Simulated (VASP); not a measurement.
# CsH (F-43m) in VASP: G0W0 quasiparticle levels with PBE

Aim: the G0W0 quasiparticle levels of CsH with PBE.

Program: VASP 6.6.1. These are calculated values, not measurements. Logs are shortened: lines on timing, memory, paths and dates and some standing lists are left out, and cuts for length are marked.

## 1. The cell of the first run

It takes space group F-43m (No. 216, cubic). The conventional cell has a = 6.990 Å, b = 6.990 Å, c = 6.990 Å, α = 90.00°, β = 90.00°, γ = 90.00°. Cs (site symmetry -43m) has 4 H at 3.03 Å within 4.0 Å. Within 4.0 Å of H (site symmetry -43m) lie 4 Cs at 3.03 Å.

## 2. G0W0 quasiparticle levels, PBE

File POSCAR:

```
CsH
1.0
    0.0000000000      3.4951746045      3.4951746045
    3.4951746045      0.0000000000      3.4951746045
    3.4951746045      3.4951746045      0.0000000000
Cs H
1 1
Direct
    0.0000000000      0.0000000000      0.0000000000
    0.2500000000      0.2500000000      0.2500000000
```

File INCAR.step1:

```
SYSTEM = CsH
PREC = Accurate ; ENCUT = 500
EDIFF = 1E-8 ; ISMEAR = 0
SIGMA = 0.01 ; LREAL = .False.
LASPH = .True. ; NELM = 60
ALGO = Normal ; LWAVE = .True.
LCHARG = .False. ; GGA = PE
```

File INCAR.step2:

```
SYSTEM = CsH
PREC = Accurate ; ENCUT = 500
EDIFF = 1E-8 ; ISMEAR = 0
SIGMA = 0.01 ; LREAL = .False.
LASPH = .True. ; NELM = 1
ALGO = Exact ; LWAVE = .True.
LCHARG = .False. ; GGA = PE
NBANDS = 143 ; LOPTICS = .True.
ISTART = 1
```

File INCAR.step3:

```
SYSTEM = CsH
PREC = Accurate ; ENCUT = 500
EDIFF = 1E-8 ; ISMEAR = 0
SIGMA = 0.01 ; LREAL = .False.
LASPH = .True. ; ALGO = EVGW0
LWAVE = .False. ; LCHARG = .False.
GGA = PE ; NELMGW = 1
NBANDS = 143 ; ENCUTGW = 80.0
NOMEGA = 48 ; PRECFOCK = Fast
ISTART = 1 ; NBANDSGW = 13
```

File KPOINTS:

```
regular mesh
0
Gamma
  6 6 6
  0 0 0
```

Potentials or basis: VASP PAW PBE potentials, release 64 (Cs_sv_GW, H_GW).

Run with:

```bash
$ cat potpaw_PBE.64/Cs_sv_GW/POTCAR potpaw_PBE.64/H_GW/POTCAR > POTCAR
$ cp INCAR.step1 INCAR
$ mpirun -np 1 vasp_std > vasp.out
$ cp INCAR.step2 INCAR
$ mpirun -np 1 vasp_std > vasp.out
$ cp INCAR.step3 INCAR
$ mpirun -np 1 vasp_std > vasp.out
```

OUTCAR:

```text
SYSTEM = CsH
   PREC = Accurate
   ENCUT = 500
   EDIFF = 1E-8
   ISMEAR = 0
   LREAL = .False.
   LASPH = .True.
   GGA = PE
   NELMGW = 1
   ENCUTGW = 80.0
   PRECFOCK = Fast
   ISTART = 1

 ion  position               nearest neighbor table
   1  0.000  0.000  0.000-
   2  0.250  0.250  0.250-

  LATTYP: Found a face centered cubic cell.
 ALAT       =     6.9903492090

  Lattice vectors:

 A1 = (   0.0000000000,   3.4951746045,   3.4951746045)
 A2 = (   3.4951746045,   0.0000000000,   3.4951746045)
 A3 = (   3.4951746045,   3.4951746045,   0.0000000000)

Analysis of symmetry for initial positions (statically):
=====================================================================
 Subroutine PRICEL returns:
 Original cell was already a primitive cell.

 Routine SETGRP: Setting up the symmetry group for a
 face centered cubic supercell.

 Subroutine GETGRP returns: Found 24 space group operations
 (whereof 24 operations were pure point group operations)
 out of a pool of 48 trial point group operations.

The static configuration has the point symmetry T_d .

Analysis of symmetry for dynamics (positions and initial velocities):
=====================================================================
 Subroutine PRICEL returns:
 Original cell was already a primitive cell.

 Routine SETGRP: Setting up the symmetry group for a
 face centered cubic supercell.

 Subroutine GETGRP returns: Found 24 space group operations
 (whereof 24 operations were pure point group operations)
 out of a pool of 48 trial point group operations.

The dynamic configuration has the point symmetry T_d .

 Subroutine INISYM returns: Found 24 space group operations
 (whereof 24 operations are pure point group operations),
 and found     1 'primitive' translations

----------------------------------------------------------------------------------------

                                     Primitive cell

  volume of cell :      85.3958

  direct lattice vectors                    reciprocal lattice vectors
     0.000000000  3.495174604  3.495174604    -0.143054370  0.143054370  0.143054370
     3.495174604  0.000000000  3.495174604     0.143054370 -0.143054370  0.143054370
     3.495174604  3.495174604  0.000000000     0.143054370  0.143054370 -0.143054370

  length of vectors
     4.942923329  4.942923329  4.942923329     0.247777437  0.247777437  0.247777437

  position of ions in fractional coordinates (direct lattice)
     0.000000000  0.000000000  0.000000000
     0.250000000  0.250000000  0.250000000

  ion indices of the primitive-cell ions
   primitive index   ion index
                 1           1
                 2           2

----------------------------------------------------------------------------------------

 KPOINTS: regular mesh

Automatic generation of k-mesh.
 Grid dimensions read from file:
 generate k-points for:    6    6    6

 Generating k-lattice:

  Cartesian coordinates                     Fractional coordinates (reciprocal lattice)
    -0.023842395  0.023842395  0.023842395     0.166666667  0.000000000  0.000000000
     0.023842395 -0.023842395  0.023842395     0.000000000  0.166666667  0.000000000
     0.023842395  0.023842395 -0.023842395     0.000000000  0.000000000  0.166666667

  Length of vectors
     0.041296239  0.041296239  0.041296239

  Shift w.r.t. Gamma in fractional coordinates (k-lattice)
     0.000000000  0.000000000  0.000000000

 Subroutine IBZKPT returns following result:
 ===========================================

 Found     16 irreducible k-points:

 Following reciprocal coordinates:
            Coordinates               Weight
  0.000000  0.000000  0.000000      1.000000
  0.166667  0.000000  0.000000      8.000000
  0.333333  0.000000  0.000000      8.000000
  0.500000  0.000000  0.000000      4.000000
  0.166667  0.166667  0.000000      6.000000
  0.333333  0.166667  0.000000     24.000000
[... 8 lines left out ...]
 -0.333333  0.333333  0.166667     24.000000
 -0.333333  0.500000  0.166667     12.000000
   k-points           NKPTS =     16   k-points in BZ     NKDIM =    216   number of bands    NBANDS=    143
   number of dos      NEDOS =    301   number of ions     NIONS =      2
   total plane-waves  NPLWV =  46656
   dimension x,y,z NGX =    36 NGY =   36 NGZ =   36
   dimension x,y,z NGXF=    72 NGYF=   72 NGZF=   72
   ions per type =               1   1
   NGX,Y,Z   is equivalent  to a cutoff of  12.11, 12.11, 12.11 a.u.
   NGXF,Y,Z  is equivalent  to a cutoff of  24.22, 24.22, 24.22 a.u.
 SYSTEM =  CsH
   PREC   = accura    normal or accurate (medium, high low for compatibility)
   ISTART =      1    job   : 0-new  1-cont  2-samecut
   ICHARG =      0    charge: 1-file 2-atom 10-const
   ISPIN  =      1    spin polarized calculation?
   LNONCOLLINEAR =      F non collinear calculations
   LSORBIT =      F    spin-orbit coupling
   LASPH  =      T    aspherical Exc in radial PAW
   ENCUT  =  500.0 eV  36.75 Ry    6.06 a.u.   9.01  9.01  9.01*2*pi/ulx,y,z
   NELM   =     60;   NELMIN=  2; NELMDL=  0     # of ELM steps
   EDIFF  = 0.1E-07   stopping-criterion for ELM
   LREAL  =      F    real-space projection
   EDIFFG = 0.1E-06   stopping-criterion for IOM
   NSW    =      0    number of steps for IOM
   IBRION =     -1    ionic relax: 0-MD 1-quasi-New 2-CG
   NFREE  =      0    steps in history (QN), initial steepest desc. (CG)
   ISIF   =      0    stress and relaxation
   ISYM   =      3    0-nonsym 1-usesym 2-fastsym
   POTIM  = 0.5000    time-step for ionic-motion
   TEBEG  =    0.0;   TEEND  =   0.0 temperature during run
   PSTRESS=    0.0 pullay stress
   NELECT =      10.0000    total number of electrons
   NUPDOWN=      -1.0000    fix difference up-down
   EMIN   =  10.00;   EMAX   =-10.00  energy-range for DOS
   EFERMI =   0.00;   METHOD = LEGACY
   ISMEAR =     0;   SIGMA  =   0.01  broadening in eV -4-tet -1-fermi 0-gaus
   EFERMI_NEDOS =   21; number of points for ismear=-14 and -15
   IALGO  =     38    algorithm
   IMIX   =      4    mixing-type and parameters
     AMIX     =   0.40;   BMIX     =  1.00
     AMIX_MAG =   1.60;   BMIX_MAG =  1.00
  volume/ion in A,a.u.               =      42.70       288.14
  Fermi-wavevector in a.u.,A,eV,Ry     =   0.800933  1.513543  8.728042  0.641493
  Thomas-Fermi vector in A             =   1.908323
   LORBIT       =      0    0 simple, 1 ext, 2 COOP (PROOUT), +10 PAW based schemes
   GGA     = PE    functional components
   LHFCALC =     T    Hartree Fock is set to
   PRECFOCK=fast      Normal, Fast or Accurate (Low or Medium for compatibility)
   ENCUT4O =  -1.0   cutoff for four orbital integrals eV
   NKREDX  =     1    reduce k-point grid by
   NKREDY  =     1    reduce k-point grid by
   NKREDZ  =     1    reduce k-point grid by
   AEXX    =    1.0000 exact exchange contribution
   HFSCREEN=    0.0000 screening length (either q_TF or 0.3 A-1)
   HFSCREENC=   0.0000 screening length for correlation (either q_TF or 0.3 A-1)
   ENCUTFOCK=  -1.0 apply spherical cutoff to Coloumb kernel
   IVDW    =     0    specifies the selected vdW correction
   LEPSILON=     F    determine dielectric tensor
   LRPA    =     F    only Hartree local field effects (RPA)
   LRPAFORCE           =     F    calculate RPA forces
   ENCUTGW             =  80.0    cutoff for response function in eV
   ENCUTGWSOFT         =  64.0    soft cutoff for Coulomb kernel in GW response function in eV
   ENCUTLF             =  -1.0    cutoff for local field effects
   NELMGW              =     1    number of iterations in solving QP/BSE equation
   NELMHF              =     1    number of iterations in the inner HF iteration
   NKREDLFX            =     1    NKREDLFY  =   1   NKREDLFZ  =   1
 non-spin polarized calculation
 Gauss-broadening in eV      SIGMA  =   0.01
  energy-cutoff  :      500.00
  volume of cell :       85.40
 maximum number of plane-waves:      2200
  NGX = 20; NGY = 20; NGZ = 20
   NGX = 17   NGY = 17   NGZ = 17
 maximum number of plane-waves:       144
 NGX is ok and might be reduce to    18

 QP shifts <psi_nk| G(iteration)W_0 |psi_nk>: iteration 1
 for sc-GW calculations column KS-energies equals QP-energies in previous step
 and V_xc(KS)=  KS-energies - (<T + V_ion + V_H > + <T+V_H+V_ion>^1  + <V_x>^1)

 k-point   1 :       0.0000    0.0000    0.0000
  band No.  KS-energies  QP-energies   sigma(KS)   V_xc(KS)     V^pw_x(r,r')   Z            occupation Imag(sigma)

      1     -21.3715     -22.2121     -15.6490     -14.3360     -22.7885       0.6403       2.0000       1.2206
      2      -8.0488      -9.9400     -15.4178     -12.9827     -17.4683       0.7766       2.0000       0.1308
      3      -8.0488      -9.9400     -15.4178     -12.9827     -17.4683       0.7766       2.0000       0.1308
      4      -8.0488      -9.9400     -15.4178     -12.9827     -17.4683       0.7766       2.0000       0.1308
      5      -1.3138      -2.7390     -10.2026      -8.1995     -11.8240       0.7115       2.0000       0.1889
      6       3.9061       4.4338      -5.9086      -6.5827      -3.4512       0.7829       0.0000      -0.1146
      7       4.8235       5.9289      -5.9789      -7.3559      -3.1782       0.8028       0.0000      -0.1148
      8       4.8235       5.9289      -5.9789      -7.3559      -3.1782       0.8028       0.0000      -0.1148
      9       4.8235       5.9289      -5.9789      -7.3559      -3.1782       0.8028       0.0000      -0.1148
     10       6.3779       7.7304      -6.4243      -8.1348      -3.3540       0.7906       0.0000      -0.1734
     11       6.3779       7.7304      -6.4243      -8.1348      -3.3540       0.7906       0.0000      -0.1734
     12       9.3197      10.2763      -4.3591      -5.4898      -1.1396       0.8460       0.0000      -0.3718
     13       9.3197      10.2763      -4.3591      -5.4898      -1.1396       0.8460       0.0000      -0.3718

 k-point   2 :       0.1667    0.0000    0.0000
  band No.  KS-energies  QP-energies   sigma(KS)   V_xc(KS)     V^pw_x(r,r')   Z            occupation Imag(sigma)

      1     -21.3651     -22.2072     -15.6584     -14.3451     -22.7932       0.6413       2.0000       1.2190
      2      -8.1547     -10.0447     -15.2675     -12.8070     -17.3519       0.7682       2.0000       0.1468
      3      -8.0609      -9.9528     -15.4039     -12.9666     -17.4564       0.7763       2.0000       0.1307
      4      -8.0609      -9.9528     -15.4039     -12.9666     -17.4564       0.7763       2.0000       0.1307
      5      -1.0809      -2.4936     -10.5449      -8.5710     -12.1461       0.7157       2.0000       0.1696
      6       3.2836       3.8901      -5.4680      -6.2259      -3.0126       0.8002       0.0000      -0.0945
      7       4.9698       6.0813      -5.9808      -7.3662      -3.1620       0.8023       0.0000      -0.1189
      8       4.9698       6.0813      -5.9808      -7.3662      -3.1620       0.8023       0.0000      -0.1189
      9       5.7811       6.7359      -6.1092      -7.3194      -3.2478       0.7890       0.0000      -0.1735
     10       6.1543       7.4054      -6.1500      -7.7260      -3.1209       0.7938       0.0000      -0.1703
     11       6.1543       7.4054      -6.1500      -7.7260      -3.1209       0.7938       0.0000      -0.1703
     12       8.6514       9.4165      -4.1921      -5.0887      -1.1349       0.8534       0.0000      -0.3548
     13      10.1518      11.3741      -4.8390      -6.3021      -1.4842       0.8354       0.0000      -0.3787
[... 208 lines left out ...]
      1     -21.3395     -22.1950     -15.6948     -14.3815     -22.8121       0.6514       2.0000       1.2118
      2      -8.3611     -10.2663     -15.0176     -12.5178     -17.1841       0.7621       2.0000       0.1832
      3      -8.2515     -10.1466     -15.1488     -12.6709     -17.2433       0.7648       2.0000       0.1457
      4      -8.1486     -10.0364     -15.2908     -12.8374     -17.3552       0.7694       2.0000       0.1314
      5      -0.3141      -1.6722     -11.7451      -9.8796     -13.3240       0.7280       2.0000       0.1296
      6       3.4330       4.0493      -4.7021      -5.4643      -2.1256       0.8086       0.0000      -0.1046
      7       3.7787       4.4781      -4.9162      -5.7810      -2.2634       0.8088       0.0000      -0.1074
      8       5.2446       6.1741      -5.4025      -6.5632      -2.5434       0.8007       0.0000      -0.1420
      9       6.5129       7.6923      -6.0532      -7.5188      -3.0381       0.8047       0.0000      -0.1723
     10       7.5386       8.8592      -6.4615      -8.1099      -3.3398       0.8012       0.0000      -0.2278
     11       7.7362       9.1491      -6.5883      -8.3514      -3.4118       0.8014       0.0000      -0.2321
     12       8.4358       9.7249      -6.5978      -8.2179      -3.4240       0.7957       0.0000      -0.2955
     13       9.5554      10.8224      -6.1186      -7.6880      -2.8410       0.8074       0.0000      -0.3430

 k-point  16 :      -0.3333    0.5000    0.1667
  band No.  KS-energies  QP-energies   sigma(KS)   V_xc(KS)     V^pw_x(r,r')   Z            occupation Imag(sigma)

      1     -21.3374     -22.1957     -15.6977     -14.3844     -22.8136       0.6536       2.0000       1.2112
      2      -8.3761     -10.2810     -15.0061     -12.5017     -17.1882       0.7606       2.0000       0.1912
      3      -8.2397     -10.1323     -15.1676     -12.6935     -17.2543       0.7650       2.0000       0.1410
      4      -8.1814     -10.0654     -15.2438     -12.7846     -17.3108       0.7661       2.0000       0.1318
      5      -0.2648      -1.6169     -11.8076      -9.9536     -13.3804       0.7293       2.0000       0.1280
      6       3.0492       3.6876      -4.6587      -5.4408      -2.1100       0.8163       0.0000      -0.0957
      7       4.0207       4.6824      -4.8930      -5.7194      -2.2108       0.8008       0.0000      -0.1180
      8       5.3382       6.2183      -5.2723      -6.3679      -2.4197       0.8032       0.0000      -0.1411
      9       7.4302       8.4268      -5.6583      -6.8835      -2.6414       0.8134       0.0000      -0.2244
     10       7.7033       9.3423      -7.3130      -9.3790      -4.1307       0.7933       0.0000      -0.2036
     11       7.7176       9.0963      -6.5805      -8.3022      -3.4141       0.8007       0.0000      -0.2469
     12       7.8427       9.2640      -6.5021      -8.2780      -3.2931       0.8003       0.0000      -0.2341
     13       9.6100      10.7138      -6.2996      -7.6757      -2.9607       0.8021       0.0000      -0.4274
```

Wall time 27 min (1 thread of Intel Xeon Platinum 8259CL at 2.50GHz (Skylake/Cascade Lake), shared host); peak memory 1.7 GiB.

What came out:

| Property | Result |
| --- | --- |
| Quasiparticle gap | 4.86 eV |
| Least direct quasiparticle gap | 4.88 eV |
| Band gap of the starting levels on the mesh | 2.88 eV |
| Least direct gap of the starting levels on the mesh | 2.91 eV |

Caveat: bands, screening cutoff and mesh are small and nothing is extrapolated, so the quasiparticle values aren't converged; the structure was generated, so it needn't be the stable form of CsH; spin-orbit coupling is left out, which moves the levels of the heavy elements.
